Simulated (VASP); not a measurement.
A run of VASP 6.6.1 is set up as follows.

The input INCAR:

```
SYSTEM = CoSi
PREC = Accurate
ENCUT = 600
EDIFF = 1E-6
ISMEAR = 0
SIGMA = 0.02
LREAL = .False.
LASPH = .True.
NELM = 120
ALGO = Normal
ISIF = 2
LWAVE = .False.
LCHARG = .False.
GGA = PS
NBANDS = 36
GGA_COMPAT = .False.
```

KPOINTS

```
regular mesh
0
Gamma
  10 10 10
  0 0 0
```

The input POSCAR:

```
CoSi
1.0
    4.3855811842      0.0000000000      0.0000000000
    0.0000000000      4.3855811842      0.0000000000
    0.0000000000      0.0000000000      4.3855811842
Co Si
4 4
Direct
    0.1456624912      0.1456624912      0.1456624912
    0.3543375088      0.8543375088      0.6456624912
    0.6456624912      0.3543375088      0.8543375088
    0.8543375088      0.6456624912      0.3543375088
    0.8432948699      0.8432948699      0.8432948699
    0.6567051301      0.1567051301      0.3432948699
    0.3432948699      0.6567051301      0.1567051301
    0.1567051301      0.3432948699      0.6567051301
```

Potentials or basis: VASP PAW PBE potentials, release 64 (Co, Si).

Command:

```bash
$ cat potpaw_PBE.64/Co/POTCAR potpaw_PBE.64/Si/POTCAR > POTCAR
$ mpirun -np 1 vasp_std > vasp.out
```

Problem. What does it give for the pressure?

Solution. 0.2 GPa.

Problem. Estimate the band gap on the k mesh.

Solution. Zero (bands 26 and 27 overlap by 0.23 eV).

Problem. What does it give for the largest force?

Solution. 0.008 eV/Å.

Forces in eV/Å, atoms in the order of the input:
```
Co   0.005  0.005  0.005
Co  -0.005 -0.005  0.005
Co   0.005 -0.005 -0.005
Co  -0.005  0.005 -0.005
Si   0.002  0.002  0.002
Si  -0.002 -0.002  0.002
Si   0.002 -0.002 -0.002
Si  -0.002  0.002 -0.002
```

Caveat: the PAW data sets were made with another functional, which shifts forces and pressure a little. Spin polarisation is off, so any magnetic state and its effect on volume and gap are missing.

Timing: the PBEsol single point behind this (8 atoms in its input) took 6.5 min of wall time on one MPI rank of virtual AMD Turin. The host was shared with other jobs, which can slow a run.
